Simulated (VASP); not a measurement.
# InSb (rocksalt type) (Fm-3m) in VASP: a series of runs

Runs on InSb (rocksalt type). Level: PBEsol. Tasks: single point, relaxation of cell and atoms.

All numbers are computed with VASP 6.6.1; they aren't measurements. Logs are shortened: lines on timing, memory, paths and dates and some standing lists are left out, and cuts for length are marked.

## 1. The cell of the first run

It takes space group Fm-3m (No. 225, cubic). The conventional cell has a = 6.036 Å, b = 6.036 Å, c = 6.036 Å, α = 90.00°, β = 90.00°, γ = 90.00°. Within 4.0 Å of In (site symmetry m-3m) lie 6 Sb at 3.02 Å. Within 4.0 Å of Sb (site symmetry m-3m) lie 6 In at 3.02 Å.

## 2. Single point, PBEsol

Contents of INCAR:

```
SYSTEM = InSb
  PREC = Accurate
  ENCUT = 520
  EDIFF = 1E-7
  ISMEAR = -1
  SIGMA = 0.1
  LREAL = .FALSE.
  LASPH = .TRUE.
  NELM = 100
  ALGO = Normal
  ISIF = 2
  LWAVE = .FALSE.
  LCHARG = .TRUE.
  GGA = PS
  LELF = .TRUE.
  LVHAR = .TRUE.
  NBANDS = 16
```

Contents of KPOINTS:

```
regular mesh
0
G
  12 12 12
  0 0 0
```

Contents of POSCAR:

```
InSb
1.0
    0.0000000000      3.0179836825      3.0179836825
    3.0179836825      0.0000000000      3.0179836825
    3.0179836825      3.0179836825      0.0000000000
In Sb
1 1
Direct
    0.0000000000      0.0000000000      0.0000000000
    0.5000000000      0.5000000000      0.5000000000
```

Potentials or basis: VASP PAW PBE potentials, release 64 (In_d, Sb).

Started as:

```sh
cat potpaw_PBE.64/In_d/POTCAR potpaw_PBE.64/Sb/POTCAR > POTCAR
mpirun -np 1 vasp_std > vasp.out
```

OUTCAR:

```text
SYSTEM = InSb
   PREC = Accurate
   ENCUT = 520
   EDIFF = 1E-7
   ISMEAR = -1
   LREAL = .FALSE.
   LASPH = .TRUE.
   NELM = 100
   ISIF = 2
   GGA = PS

 ion  position               nearest neighbor table
   1  0.000  0.000  0.000-   2 3.02   2 3.02   2 3.02   2 3.02   2 3.02   2 3.02
   2  0.500  0.500  0.500-   1 3.02   1 3.02   1 3.02   1 3.02   1 3.02   1 3.02

  LATTYP: Found a face centered cubic cell.
 ALAT       =     6.0359673650

  Lattice vectors:

 A1 = (   0.0000000000,   3.0179836825,   3.0179836825)
 A2 = (   3.0179836825,   0.0000000000,   3.0179836825)
 A3 = (   3.0179836825,   3.0179836825,   0.0000000000)

Analysis of symmetry for initial positions (statically):
=====================================================================
 Subroutine PRICEL returns:
 Original cell was already a primitive cell.

 Routine SETGRP: Setting up the symmetry group for a
 face centered cubic supercell.

 Subroutine GETGRP returns: Found 48 space group operations
 (whereof 48 operations were pure point group operations)
 out of a pool of 48 trial point group operations.

The static configuration has the point symmetry O_h .

Analysis of symmetry for dynamics (positions and initial velocities):
=====================================================================
 Subroutine PRICEL returns:
 Original cell was already a primitive cell.

 Routine SETGRP: Setting up the symmetry group for a
 face centered cubic supercell.

 Subroutine GETGRP returns: Found 48 space group operations
 (whereof 48 operations were pure point group operations)
 out of a pool of 48 trial point group operations.

The dynamic configuration has the point symmetry O_h .

 Subroutine INISYM returns: Found 48 space group operations
 (whereof 48 operations are pure point group operations),
 and found     1 'primitive' translations

----------------------------------------------------------------------------------------

                                     Primitive cell

  volume of cell :      54.9770

  direct lattice vectors                    reciprocal lattice vectors
     0.000000000  3.017983683  3.017983683    -0.165673527  0.165673527  0.165673527
     3.017983683  0.000000000  3.017983683     0.165673527 -0.165673527  0.165673527
     3.017983683  3.017983683  0.000000000     0.165673527  0.165673527 -0.165673527

  length of vectors
     4.268073455  4.268073455  4.268073455     0.286954966  0.286954966  0.286954966

  position of ions in fractional coordinates (direct lattice)
     0.000000000  0.000000000  0.000000000
     0.500000000  0.500000000  0.500000000

  ion indices of the primitive-cell ions
   primitive index   ion index
                 1           1
                 2           2

----------------------------------------------------------------------------------------

 KPOINTS: regular mesh

Automatic generation of k-mesh.
 Grid dimensions read from file:
 generate k-points for:   12   12   12

 Generating k-lattice:

  Cartesian coordinates                     Fractional coordinates (reciprocal lattice)
    -0.013806127  0.013806127  0.013806127     0.083333333  0.000000000  0.000000000
     0.013806127 -0.013806127  0.013806127     0.000000000  0.083333333  0.000000000
     0.013806127  0.013806127 -0.013806127     0.000000000  0.000000000  0.083333333

  Length of vectors
     0.023912914  0.023912914  0.023912914

  Shift w.r.t. Gamma in fractional coordinates (k-lattice)
     0.000000000  0.000000000  0.000000000

 Subroutine IBZKPT returns following result:
 ===========================================

 Found     72 irreducible k-points:

 Following reciprocal coordinates:
            Coordinates               Weight
  0.000000  0.000000  0.000000      1.000000
  0.083333  0.000000  0.000000      8.000000
  0.166667  0.000000  0.000000      8.000000
  0.250000  0.000000  0.000000      8.000000
  0.333333  0.000000  0.000000      8.000000
  0.416667  0.000000  0.000000      8.000000
[... 16 lines left out ...]
  0.500000  0.166667  0.000000     24.000000
 -0.416667  0.166667  0.000000     24.000000
 [... further k-points ...]
   k-points           NKPTS =     72   k-points in BZ     NKDIM =     72   number of bands    NBANDS=     16
   number of dos      NEDOS =    301   number of ions     NIONS =      2
   total plane-waves  NPLWV =  32768
   dimension x,y,z NGX =    32 NGY =   32 NGZ =   32
   dimension x,y,z NGXF=    64 NGYF=   64 NGZF=   64
   ions per type =               1   1
   NGX,Y,Z   is equivalent  to a cutoff of  12.46, 12.46, 12.46 a.u.
   NGXF,Y,Z  is equivalent  to a cutoff of  24.93, 24.93, 24.93 a.u.
 SYSTEM =  InSb
   PREC   = accura    normal or accurate (medium, high low for compatibility)
   ISTART =      0    job   : 0-new  1-cont  2-samecut
   ICHARG =      2    charge: 1-file 2-atom 10-const
   ISPIN  =      1    spin polarized calculation?
   LNONCOLLINEAR =      F non collinear calculations
   LSORBIT =      F    spin-orbit coupling
   LASPH  =      T    aspherical Exc in radial PAW
   ENCUT  =  520.0 eV  38.22 Ry    6.18 a.u.   7.94  7.94  7.94*2*pi/ulx,y,z
   NELM   =    100;   NELMIN=  2; NELMDL= -5     # of ELM steps
   EDIFF  = 0.1E-06   stopping-criterion for ELM
   LREAL  =      F    real-space projection
   EDIFFG = 0.1E-05   stopping-criterion for IOM
   NSW    =      0    number of steps for IOM
   IBRION =     -1    ionic relax: 0-MD 1-quasi-New 2-CG
   NFREE  =      0    steps in history (QN), initial steepest desc. (CG)
   ISIF   =      2    stress and relaxation
   ISYM   =      2    0-nonsym 1-usesym 2-fastsym
   POTIM  = 0.5000    time-step for ionic-motion
   TEBEG  =    0.0;   TEEND  =   0.0 temperature during run
   PSTRESS=    0.0 pullay stress
   NELECT =      18.0000    total number of electrons
   NUPDOWN=      -1.0000    fix difference up-down
   EMIN   =  10.00;   EMAX   =-10.00  energy-range for DOS
   EFERMI =   0.00;   METHOD = LEGACY
   ISMEAR =    -1;   SIGMA  =   0.10  broadening in eV -4-tet -1-fermi 0-gaus
   EFERMI_NEDOS =   21; number of points for ismear=-14 and -15
   IALGO  =     38    algorithm
   IMIX   =      4    mixing-type and parameters
     AMIX     =   0.40;   BMIX     =  1.00
     AMIX_MAG =   1.60;   BMIX_MAG =  1.00
  volume/ion in A,a.u.               =      27.49       185.50
  Fermi-wavevector in a.u.,A,eV,Ry     =   1.128337  2.132248 17.322177  1.273144
  Thomas-Fermi vector in A             =   2.265026
   LORBIT       =      0    0 simple, 1 ext, 2 COOP (PROOUT), +10 PAW based schemes
   GGA     = PS    functional components
   LHFCALC =     F    Hartree Fock is set to
   AEXX    =    0.0000 exact exchange contribution
   IVDW    =     0    specifies the selected vdW correction
   LEPSILON=     F    determine dielectric tensor
   LRPA    =     F    only Hartree local field effects (RPA)
 non-spin polarized calculation
  energy-cutoff  :      520.00
  volume of cell :       54.98
 maximum number of plane-waves:      1492
   NGX = 15   NGY = 15   NGZ = 15

 number of electron      17.9999991 magnetization

 Free energy of the ion-electron system (eV)
  ---------------------------------------------------
  ext. energy  EPLUGINS =         0.00000000
  ---------------------------------------------------
  free energy    TOTEN  =        -7.55646374 eV

  energy without entropy =       -7.51757904  energy(sigma->0) =       -7.53702139

 E-fermi :   7.0592     XC(G=0): -10.0990

 val. band max:        7.0298110102   @ k =   0.3333   0.0833   0.0000
 cond. band min:       7.0621619675   @ k =   0.1667   0.0000   0.0000
 fundamental gap:      0.0323509573
 Fermi energy:         7.0591826697

 k-point     1 :       0.0000    0.0000    0.0000
  band No.  band energies     occupation
      1      -7.3180      2.00000
      2      -7.3180      2.00000
      3      -7.2845      2.00000
      4      -7.2845      2.00000
      5      -7.2845      2.00000
      6      -4.2084      2.00000
[... 8 lines left out ...]
     15      13.2604      0.00000
     16      13.2604      0.00000

 k-point     2 :       0.0833    0.0000    0.0000
  band No.  band energies     occupation
      1      -7.3202      2.00000
      2      -7.3202      2.00000
      3      -7.2845      2.00000
      4      -7.2827      2.00000
      5      -7.2827      2.00000
      6      -4.1300      2.00000
[... 8 lines left out ...]
     15      13.4704      0.00000
     16      13.4704      0.00000

 k-point     3 :       0.1667    0.0000    0.0000
  band No.  band energies     occupation
      1      -7.3268      2.00000
      2      -7.3268      2.00000
      3      -7.2849      2.00000
      4      -7.2771      2.00000
      5      -7.2771      2.00000
      6      -3.8976      2.00000
[... 8 lines left out ...]
     15      13.9257      0.00000
     16      13.9257      0.00000

 k-point     4 :       0.2500    0.0000    0.0000
  band No.  band energies     occupation
      1      -7.3367      2.00000
      2      -7.3367      2.00000
      3      -7.2858      2.00000
      4      -7.2686      2.00000
      5      -7.2686      2.00000
      6      -3.5218      2.00000
[... 8 lines left out ...]
     15      14.6480      0.00000
     16      14.6480      0.00000
[... 324 lines left out ...]
 k-point    22 :       0.4167    0.1667    0.0000
  band No.  band energies     occupation
      1      -7.3864      2.00000
      2      -7.3311      2.00000
      3      -7.2878      2.00000
      4      -7.2594      2.00000
      5      -7.2494      2.00000
      6      -2.5782      2.00000
[... 8 lines left out ...]
     15      17.4480      0.00000
     16      17.6178      0.00000

 k-point    23 :       0.5000    0.1667    0.0000
  band No.  band energies     occupation
      1      -7.3867      2.00000
      2      -7.3411      2.00000
      3      -7.2839      2.00000
      4      -7.2581      2.00000
      5      -7.2469      2.00000
      6      -2.1281      2.00000
[... 8 lines left out ...]
     15      17.6798      0.00000
     16      17.7445      0.00000

 k-point    24 :      -0.4167    0.1667    0.0000
  band No.  band energies     occupation
      1      -7.3796      2.00000
      2      -7.3485      2.00000
      3      -7.2810      2.00000
      4      -7.2582      2.00000
      5      -7.2492      2.00000
      6      -2.0463      2.00000
[... 8 lines left out ...]
     15      16.4297      0.00000
     16      16.4781      0.00000

 [... further k-points ...]

------------------------ aborting loop because EDIFF is reached ----------------------------------------

  FORCE on cell =-STRESS in cart. coord.  units (eV):
  Direction    XX          YY          ZZ          XY          YZ          ZX
  --------------------------------------------------------------------------------------
  -------------------------------------------------------------------------------------
  Total        0.0257553      0.0257553      0.0257553     -0.0000000      0.0000000     -0.0000000
  in kB        0.7505801      0.7505801      0.7505801     -0.0000000      0.0000000     -0.0000000
  external PRESSURE =       0.7505801 kB  Pullay stress =       0.0000000 kB

 VOLUME and BASIS-vectors are now :
 -----------------------------------------------------------------------------
  energy-cutoff  :      520.00
  volume of cell :       54.98
      direct lattice vectors                 reciprocal lattice vectors
     0.000000000  3.017983683  3.017983683    -0.165673527  0.165673527  0.165673527
     3.017983683  0.000000000  3.017983683     0.165673527 -0.165673527  0.165673527
     3.017983683  3.017983683  0.000000000     0.165673527  0.165673527 -0.165673527

 POSITION                                       TOTAL-FORCE (eV/Angst)
 -----------------------------------------------------------------------------------
      0.00000      0.00000      0.00000         0.000000      0.000000      0.000000
      3.01798      3.01798      3.01798        -0.000000     -0.000000      0.000000
 -----------------------------------------------------------------------------------
    total drift:                                0.000000     -0.000000     -0.000000

  FREE ENERGIE OF THE ION-ELECTRON SYSTEM (eV)
  ---------------------------------------------------
  free  energy   TOTEN  =        -7.5564637447 eV

  energy  without entropy=       -7.5175790441  energy(sigma->0) =       -7.53702139
```

Wall time 35 s (1 thread of AMD EPYC 9R45 (Zen 5), shared host); peak memory 0.19 GiB.

Results:

```yaml
Free_energy: -7.5565 eV
Pressure: 0.1 GPa
Band_gap_on_the_k_mesh: zero (bands 9 and 10 overlap by 2.90 eV)
```

Caveat: the PAW data sets were made with another functional, which shifts forces and pressure a little; spin-orbit coupling is left out, which moves the levels of the heavy elements.

## 3. Relaxation of cell and atoms, PBEsol

This run uses another cell than the first one, of 25.60 Å³/atom.

Contents of INCAR:

```
SYSTEM = InSb
PREC = Accurate
ENCUT = 600
EDIFF = 1E-6
ISMEAR = -1
SIGMA = 0.1
LREAL = .False.
LASPH = .True.
NELM = 60
ALGO = Normal
ISIF = 3
LWAVE = .False.
LCHARG = .False.
GGA = PS
IBRION = 2
NSW = 60
EDIFFG = -0.005
```

Contents of KPOINTS:

```
Automatic mesh
0
Gamma
  12 12 12
  0 0 0
```

Contents of POSCAR:

```
InSb
1.0
    0.0000000000      2.9473523161      2.9473523161
    2.9473523161      0.0000000000      2.9473523161
    2.9473523161      2.9473523161      0.0000000000
In Sb
1 1
Direct
    0.0000000000      0.0000000000      0.0000000000
    0.5000000000      0.5000000000      0.5000000000
```

Potentials or basis: VASP PAW PBE potentials, release 64 (In_d, Sb).

Started as:

```sh
cat potpaw_PBE.64/In_d/POTCAR potpaw_PBE.64/Sb/POTCAR > POTCAR
mpirun -np 1 vasp_std > vasp.out
```

Wall time 84 s (1 thread of AMD EPYC 9R45 (Zen 5), shared host); peak memory 0.22 GiB.

Results (log left out):

- Free energy: -7.5563 eV
- Relaxed volume: 27.52 Å³/atom
- Relaxed cell: a = 4.270 Å, b = 4.270 Å, c = 4.270 Å, α = 60.00°, β = 60.00°, γ = 60.00°
- Space group after relaxing (to 0.1 Å): Fm-3m (No. 225)
- Energy gained by relaxing: 27.3 meV/atom
- Ionic steps: 3
- Pressure after relaxing: 0.0 GPa
- Band gap on the k mesh: zero (bands 9 and 10 overlap by 2.89 eV)

The path:
| step | energy change (eV) | largest force (eV/Å) | pressure (GPa) | volume (Å³) |
| --- | --- | --- | --- | --- |
| 1 | 0.0000 | 0.0000 | 4.93 | 51.21 |
| 2 | -0.0403 | 0.0000 | -2.01 | 57.27 |
| 3 | -0.0547 | 0.0000 | 0.02 | 55.04 |

Final structure:
```
In Sb
1.0
     0.00000    3.01920    3.01920
     3.01920    0.00000    3.01920
     3.01920    3.01920    0.00000
In Sb
1 1
Direct
  0.00000 0.00000 0.00000
  0.50000 0.50000 0.50000
```

Levels at points of the mesh, in eV from the Fermi level:
| k point | band 7 | band 8 | band 9 | band 10 | band 11 | band 12 |
| --- | --- | --- | --- | --- | --- | --- |
| (0.00, 0.00, 0.00) | -0.16 | -0.04 | -0.04 | -0.04 | 6.20 | 6.20 |
| (0.50, 0.00, 0.00) | -6.64 | 0.38 | 0.38 | 2.21 | 2.46 | 2.46 |
| (0.50, 0.50, 0.00) | -4.68 | -3.33 | -2.24 | -2.24 | 3.12 | 8.56 |

Caveat: the PAW data sets were made with another functional, which shifts forces and pressure a little; spin-orbit coupling is left out, which moves the levels of the heavy elements.

The gap in the log of VASP goes by the Fermi energy; the results here count the filled bands.